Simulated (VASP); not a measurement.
# BP (P6_3/mmc) in VASP: G0W0 quasiparticle levels with LDA

Aim: the G0W0 quasiparticle levels of BP with LDA.

Program: VASP 6.6.1. These are calculated values, not measurements. Logs are shortened: lines on timing, memory, paths and dates and some standing lists are left out, and cuts for length are marked.

## 1. The cell of the first run

It takes space group P6_3/mmc (No. 194, hexagonal). The conventional cell has a = 3.204 Å, b = 3.204 Å, c = 8.467 Å, α = 90.00°, β = 90.00°, γ = 120.00°. B (site symmetry -6m2) has 3 P at 1.85 Å within 2.5 Å. Within 2.5 Å of P (site symmetry -6m2) lie 3 B at 1.85 Å.

## 2. G0W0 quasiparticle levels, LDA

POSCAR reads:

```
BP
1.0
    3.2039354990      0.0000000000      0.0000000000
   -1.6019677495      2.7746895342      0.0000000000
    0.0000000000      0.0000000000      8.4666280158
B P
2 2
Direct
    0.3333333333      0.6666666667      0.2500000000
    0.6666666667      0.3333333333      0.7500000000
    0.6666666667      0.3333333333      0.2500000000
    0.3333333333      0.6666666667      0.7500000000
```

INCAR.step1 reads:

```
PREC = Accurate ; ENCUT = 500
EDIFF = 1E-8 ; ISMEAR = 0
SIGMA = 0.01 ; LREAL = False
LASPH = True ; NELM = 80
ALGO = Normal ; LWAVE = True
LCHARG = False ; GGA = CA
```

INCAR.step2 reads:

```
PREC = Accurate ; ENCUT = 500
EDIFF = 1E-8 ; ISMEAR = 0
SIGMA = 0.01 ; LREAL = False
LASPH = True ; NELM = 1
ALGO = Exact ; LWAVE = True
LCHARG = False ; GGA = CA
NBANDS = 51 ; LOPTICS = True
ISTART = 1
```

INCAR.step3 reads:

```
PREC = Accurate ; ENCUT = 500
EDIFF = 1E-8 ; ISMEAR = 0
SIGMA = 0.01 ; LREAL = False
LASPH = True ; ALGO = EVGW0
LWAVE = False ; LCHARG = False
GGA = CA ; NELMGW = 1
NBANDS = 51 ; ENCUTGW = 100.0
NOMEGA = 48 ; PRECFOCK = Fast
ISTART = 1 ; NBANDSGW = 16
```

KPOINTS reads:

```
Automatic mesh
0
Gamma
  3 3 2
```

Potentials or basis: VASP PAW LDA potentials, release 64 (B_GW, P_GW).

Run with:

```bash
$ cat potpaw_LDA.64/B_GW/POTCAR potpaw_LDA.64/P_GW/POTCAR > POTCAR
$ cp INCAR.step1 INCAR
$ mpirun -np 1 vasp_std > vasp.out
$ cp INCAR.step2 INCAR
$ mpirun -np 1 vasp_std > vasp.out
$ cp INCAR.step3 INCAR
$ mpirun -np 1 vasp_std > vasp.out
```

OUTCAR:

```text
PREC = Accurate
   ENCUT = 500
   EDIFF = 1E-8
   ISMEAR = 0
   LREAL = False
   LASPH = True
   GGA = CA
   NELMGW = 1
   ENCUTGW = 100.0
   PRECFOCK = Fast
   ISTART = 1

 ion  position               nearest neighbor table
   1  0.333  0.667  0.250-   3 1.85   3 1.85   3 1.85
   2  0.667  0.333  0.750-   4 1.85   4 1.85   4 1.85
   3  0.667  0.333  0.250-   1 1.85   1 1.85   1 1.85
   4  0.333  0.667  0.750-   2 1.85   2 1.85   2 1.85

  LATTYP: Found a hexagonal cell.
 ALAT       =     3.2039354990
 C/A-ratio  =     2.6425713060

  Lattice vectors:

 A1 = (   3.2039354990,   0.0000000000,   0.0000000000)
 A2 = (  -1.6019677495,   2.7746895342,   0.0000000000)
 A3 = (   0.0000000000,   0.0000000000,   8.4666280158)

Analysis of symmetry for initial positions (statically):
=====================================================================
 Subroutine PRICEL returns:
 Original cell was already a primitive cell.

 Routine SETGRP: Setting up the symmetry group for a
 hexagonal supercell.

 Subroutine GETGRP returns: Found 24 space group operations
 (whereof 12 operations were pure point group operations)
 out of a pool of 24 trial point group operations.

The static configuration has the point symmetry D_3d.
 The point group associated with its full space group is D_6h.

Analysis of symmetry for dynamics (positions and initial velocities):
=====================================================================
 Subroutine PRICEL returns:
 Original cell was already a primitive cell.

 Routine SETGRP: Setting up the symmetry group for a
 hexagonal supercell.

 Subroutine GETGRP returns: Found 24 space group operations
 (whereof 12 operations were pure point group operations)
 out of a pool of 24 trial point group operations.

The dynamic configuration has the point symmetry D_3d.
 The point group associated with its full space group is D_6h.

 Subroutine INISYM returns: Found 24 space group operations
 (whereof 12 operations are pure point group operations),
 and found     1 'primitive' translations

----------------------------------------------------------------------------------------

                                     Primitive cell

  volume of cell :      75.2677

  direct lattice vectors                    reciprocal lattice vectors
     3.203935499  0.000000000  0.000000000     0.312116146  0.180200341  0.000000000
    -1.601967749  2.774689534  0.000000000     0.000000000  0.360400682  0.000000000
     0.000000000  0.000000000  8.466628016     0.000000000  0.000000000  0.118110775

  length of vectors
     3.203935499  3.203935499  8.466628016     0.360400682  0.360400682  0.118110775

  position of ions in fractional coordinates (direct lattice)
     0.333333333  0.666666667  0.250000000
     0.666666667  0.333333333  0.750000000
     0.666666667  0.333333333  0.250000000
     0.333333333  0.666666667  0.750000000

  ion indices of the primitive-cell ions
   primitive index   ion index
                 1           1
                 2           2
                 3           3
                 4           4

----------------------------------------------------------------------------------------

 KPOINTS: Automatic mesh

Automatic generation of k-mesh.
 Grid dimensions read from file:
 generate k-points for:    3    3    2

 Generating k-lattice:

  Cartesian coordinates                     Fractional coordinates (reciprocal lattice)
     0.104038715  0.060066780  0.000000000     0.333333333  0.000000000  0.000000000
     0.000000000  0.120133561  0.000000000     0.000000000  0.333333333  0.000000000
     0.000000000  0.000000000  0.059055388     0.000000000  0.000000000  0.500000000

  Length of vectors
     0.120133561  0.120133561  0.059055388

  Shift w.r.t. Gamma in fractional coordinates (k-lattice)
     0.000000000  0.000000000  0.000000000

 Subroutine IBZKPT returns following result:
 ===========================================

 Found      6 irreducible k-points:

 Following reciprocal coordinates:
            Coordinates               Weight
  0.000000  0.000000  0.000000      1.000000
  0.333333  0.000000  0.000000      6.000000
  0.333333  0.333333  0.000000      2.000000
  0.000000  0.000000  0.500000      1.000000
  0.333333  0.000000  0.500000      6.000000
  0.333333  0.333333  0.500000      2.000000
   k-points           NKPTS =      6   k-points in BZ     NKDIM =     18   number of bands    NBANDS=     51
   number of dos      NEDOS =    301   number of ions     NIONS =      4
   total plane-waves  NPLWV =  36864
   dimension x,y,z NGX =    24 NGY =   24 NGZ =   64
   dimension x,y,z NGXF=    48 NGYF=   48 NGZF=  128
   ions per type =               2   2
   NGX,Y,Z   is equivalent  to a cutoff of  12.45, 12.45, 12.57 a.u.
   NGXF,Y,Z  is equivalent  to a cutoff of  24.91, 24.91, 25.13 a.u.
 SYSTEM =  unknown system
   PREC   = accura    normal or accurate (medium, high low for compatibility)
   ISTART =      1    job   : 0-new  1-cont  2-samecut
   ICHARG =      0    charge: 1-file 2-atom 10-const
   ISPIN  =      1    spin polarized calculation?
   LNONCOLLINEAR =      F non collinear calculations
   LSORBIT =      F    spin-orbit coupling
   LASPH  =      T    aspherical Exc in radial PAW
   ENCUT  =  500.0 eV  36.75 Ry    6.06 a.u.   5.84  5.84 15.44*2*pi/ulx,y,z
   NELM   =     60;   NELMIN=  2; NELMDL=  0     # of ELM steps
   EDIFF  = 0.1E-07   stopping-criterion for ELM
   LREAL  =      F    real-space projection
   EDIFFG = 0.1E-06   stopping-criterion for IOM
   NSW    =      0    number of steps for IOM
   IBRION =     -1    ionic relax: 0-MD 1-quasi-New 2-CG
   NFREE  =      0    steps in history (QN), initial steepest desc. (CG)
   ISIF   =      0    stress and relaxation
   ISYM   =      3    0-nonsym 1-usesym 2-fastsym
   POTIM  = 0.5000    time-step for ionic-motion
   TEBEG  =    0.0;   TEEND  =   0.0 temperature during run
   PSTRESS=    0.0 pullay stress
   NELECT =      16.0000    total number of electrons
   NUPDOWN=      -1.0000    fix difference up-down
   EMIN   =  10.00;   EMAX   =-10.00  energy-range for DOS
   EFERMI =   0.00;   METHOD = LEGACY
   ISMEAR =     0;   SIGMA  =   0.01  broadening in eV -4-tet -1-fermi 0-gaus
   EFERMI_NEDOS =   21; number of points for ismear=-14 and -15
   IALGO  =     38    algorithm
   IMIX   =      4    mixing-type and parameters
     AMIX     =   0.40;   BMIX     =  1.00
     AMIX_MAG =   1.60;   BMIX_MAG =  1.00
  volume/ion in A,a.u.               =      18.82       126.98
  Fermi-wavevector in a.u.,A,eV,Ry     =   0.977039  1.846336 12.988195  0.954605
  Thomas-Fermi vector in A             =   2.107705
   LORBIT       =      0    0 simple, 1 ext, 2 COOP (PROOUT), +10 PAW based schemes
   GGA     = CA    functional components
   LHFCALC =     T    Hartree Fock is set to
   PRECFOCK=fast      Normal, Fast or Accurate (Low or Medium for compatibility)
   ENCUT4O =  -1.0   cutoff for four orbital integrals eV
   NKREDX  =     1    reduce k-point grid by
   NKREDY  =     1    reduce k-point grid by
   NKREDZ  =     1    reduce k-point grid by
   AEXX    =    1.0000 exact exchange contribution
   HFSCREEN=    0.0000 screening length (either q_TF or 0.3 A-1)
   HFSCREENC=   0.0000 screening length for correlation (either q_TF or 0.3 A-1)
   ENCUTFOCK=  -1.0 apply spherical cutoff to Coloumb kernel
   IVDW    =     0    specifies the selected vdW correction
   LEPSILON=     F    determine dielectric tensor
   LRPA    =     F    only Hartree local field effects (RPA)
   LRPAFORCE           =     F    calculate RPA forces
   ENCUTGW             = 100.0    cutoff for response function in eV
   ENCUTGWSOFT         =  80.0    soft cutoff for Coulomb kernel in GW response function in eV
   ENCUTLF             =  -1.0    cutoff for local field effects
   NELMGW              =     1    number of iterations in solving QP/BSE equation
   NELMHF              =     1    number of iterations in the inner HF iteration
   NKREDLFX            =     1    NKREDLFY  =   1   NKREDLFZ  =   1
 non-spin polarized calculation
 Gauss-broadening in eV      SIGMA  =   0.01
  energy-cutoff  :      500.00
  volume of cell :       75.27
 maximum number of plane-waves:      1920
 NGX is ok and might be reduce to    24
  NGX = 14; NGY = 14; NGZ = 36
   NGX = 11   NGY = 11   NGZ = 31
 maximum number of plane-waves:       187
 NGX is ok and might be reduce to    10

 QP shifts <psi_nk| G(iteration)W_0 |psi_nk>: iteration 1
 for sc-GW calculations column KS-energies equals QP-energies in previous step
 and V_xc(KS)=  KS-energies - (<T + V_ion + V_H > + <T+V_H+V_ion>^1  + <V_x>^1)

 k-point   1 :       0.0000    0.0000    0.0000
  band No.  KS-energies  QP-energies   sigma(KS)   V_xc(KS)     V^pw_x(r,r')   Z            occupation Imag(sigma)

      1     -11.5108     -11.5480     -12.3494     -12.2868     -20.1551       0.5931       2.0000       1.5279
      2     -11.3774     -11.4246     -12.5062     -12.4276     -20.2332       0.5992       2.0000       1.4449
      3      -2.6169      -2.5082      -9.7057      -9.8691     -13.7491       0.6650       2.0000       0.6817
      4      -1.3440      -1.2834     -10.8754     -10.9652     -14.1212       0.6749       2.0000       0.2586
      5       0.5276       0.6933     -13.4677     -13.7044     -16.6325       0.7003       2.0000       0.2286
      6       0.5276       0.6933     -13.4677     -13.7044     -16.6325       0.7003       2.0000       0.2286
[... 8 lines left out ...]
     15       8.1665       9.0286     -11.0904     -12.3256      -5.7862       0.6980       0.0000      -0.4449
     16      10.2414      11.2167      -7.5549      -8.6404      -2.5181       0.8985       0.0000      -0.5838

 k-point   2 :       0.3333    0.0000    0.0000
  band No.  KS-energies  QP-energies   sigma(KS)   V_xc(KS)     V^pw_x(r,r')   Z            occupation Imag(sigma)

      1      -9.8860     -10.0139     -12.6888     -12.4876     -19.6370       0.6353       2.0000       1.3142
      2      -9.7700      -9.9010     -12.8185     -12.6135     -19.7026       0.6389       2.0000       1.2530
      3      -4.2643      -4.3599     -12.8422     -12.7001     -17.3030       0.6734       2.0000       0.5101
      4      -4.1840      -4.2797     -12.9335     -12.7926     -17.3489       0.6792       2.0000       0.4862
      5      -1.1059      -1.0298     -13.1646     -13.2760     -16.7004       0.6830       2.0000       0.2668
      6      -1.0636      -0.9856     -13.2111     -13.3242     -16.7244       0.6897       2.0000       0.2571
[... 8 lines left out ...]
     15      11.3049      12.1637      -7.2067      -8.1421      -2.3730       0.9181       0.0000      -0.5424
     16      11.8583      13.3906     -10.6123     -12.6573      -5.3472       0.7493       0.0000      -0.5468

 k-point   3 :       0.3333    0.3333    0.0000
  band No.  KS-energies  QP-energies   sigma(KS)   V_xc(KS)     V^pw_x(r,r')   Z            occupation Imag(sigma)

      1      -7.9960      -8.0890     -13.1213     -12.9855     -19.2192       0.6850       2.0000       1.0320
      2      -7.9960      -8.0890     -13.1213     -12.9855     -19.2192       0.6850       2.0000       1.0320
      3      -5.6267      -5.8202     -12.9715     -12.6840     -18.1940       0.6733       2.0000       0.6586
      4      -5.6267      -5.8202     -12.9715     -12.6840     -18.1940       0.6733       2.0000       0.6586
      5      -4.1881      -4.1784     -12.1131     -12.1275     -16.2559       0.6730       2.0000       0.4888
      6      -4.0961      -4.0845     -12.2254     -12.2426     -16.3372       0.6774       2.0000       0.4572
[... 34 lines left out ...]
      1      -9.8291      -9.9583     -12.7512     -12.5481     -19.6682       0.6367       2.0000       1.2831
      2      -9.8291      -9.9583     -12.7512     -12.5481     -19.6682       0.6367       2.0000       1.2831
      3      -4.2251      -4.3207     -12.8853     -12.7440     -17.3241       0.6765       2.0000       0.4981
      4      -4.2251      -4.3207     -12.8853     -12.7440     -17.3241       0.6765       2.0000       0.4981
      5      -1.0849      -1.0078     -13.1876     -13.2999     -16.7122       0.6870       2.0000       0.2615
      6      -1.0849      -1.0078     -13.1876     -13.2999     -16.7122       0.6870       2.0000       0.2615
[... 8 lines left out ...]
     15      11.8843      13.4226     -10.6266     -12.6776      -5.3503       0.7500       0.0000      -0.5510
     16      11.8843      13.4226     -10.6266     -12.6776      -5.3503       0.7500       0.0000      -0.5510

 k-point   6 :       0.3333    0.3333    0.5000
  band No.  KS-energies  QP-energies   sigma(KS)   V_xc(KS)     V^pw_x(r,r')   Z            occupation Imag(sigma)

      1      -7.9954      -8.0923     -13.1267     -12.9867     -19.2143       0.6916       2.0000       1.0318
      2      -7.9954      -8.0923     -13.1267     -12.9867     -19.2143       0.6916       2.0000       1.0318
      3      -5.6290      -5.8209     -12.9658     -12.6787     -18.2017       0.6684       2.0000       0.6600
      4      -5.6290      -5.8209     -12.9658     -12.6787     -18.2017       0.6684       2.0000       0.6600
      5      -4.1427      -4.1324     -12.1683     -12.1835     -16.2949       0.6768       2.0000       0.4732
      6      -4.1427      -4.1324     -12.1683     -12.1835     -16.2949       0.6768       2.0000       0.4732
[... 8 lines left out ...]
     15      10.7963      12.0973      -9.7249     -11.4152      -5.3024       0.7697       0.0000      -0.4117
     16      10.7963      12.0973      -9.7249     -11.4152      -5.3024       0.7697       0.0000      -0.4117
```

It took 61 s on 1 thread of Intel Xeon 6975P-C (Granite Rapids), shared host; peak memory 0.87 GiB.

What came out:

```yaml
Band_gap_on_the_k_mesh_mean-field_level: 0.73 eV, direct
Quasiparticle_gap: 1.20 eV
Least_direct_quasiparticle_gap: 1.20 eV
```

Caveat: the k points lie up to 0.75 Å⁻¹ apart; bands, screening cutoff and mesh are small and nothing is extrapolated, so the quasiparticle values aren't converged.
